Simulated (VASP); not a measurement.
A run of VASP 6.6.1:

Contents of INCAR:

```
PREC     = Accurate       # precision mode
ENCUT    = 500            # plane-wave cutoff, eV
EDIFF    = 1E-6           # SCF threshold, eV
ISMEAR   = 0              # smearing method
SIGMA    = 0.05           # smearing width, eV
LREAL    = F              # projectors in reciprocal space
LASPH    = T              # aspherical terms in the spheres
NELM     = 120            # most SCF steps
ALGO     = Normal         # electronic algorithm
ISIF     = 2              # what is computed and relaxed
LWAVE    = F              # write WAVECAR
LCHARG   = F              # write CHGCAR
GGA      = PE             # functional
NBANDS   = 15             # bands
GGA_COMPAT= F
```

Contents of KPOINTS:

```
regular mesh
0
Gamma
  6 6 6
```

File POSCAR:

```
FrCl
1.0
    0.0000000000      3.5654194202      3.5654194202
    3.5654194202      0.0000000000      3.5654194202
    3.5654194202      3.5654194202      0.0000000000
Fr Cl
1 1
Direct
    0.5000000000      0.5000000000      0.5000000000
    0.0000000000      0.0000000000      0.0000000000
```

Potentials or basis: VASP PAW PBE potentials, release 64 (Fr_sv, Cl).

The run is started by

```sh
$ cat potpaw_PBE.64/Fr_sv/POTCAR potpaw_PBE.64/Cl/POTCAR > POTCAR
$ mpirun -np 1 vasp_std > vasp.out
```

Hardware: 1 thread of Intel Xeon 8259CL (shared host).

Estimate the wall time of this run.

It took 84 s on 1 thread of Intel Xeon 8259CL, with other jobs on the host, peak memory 0.25 GiB. Counts: scf iterations 14, k points 16.
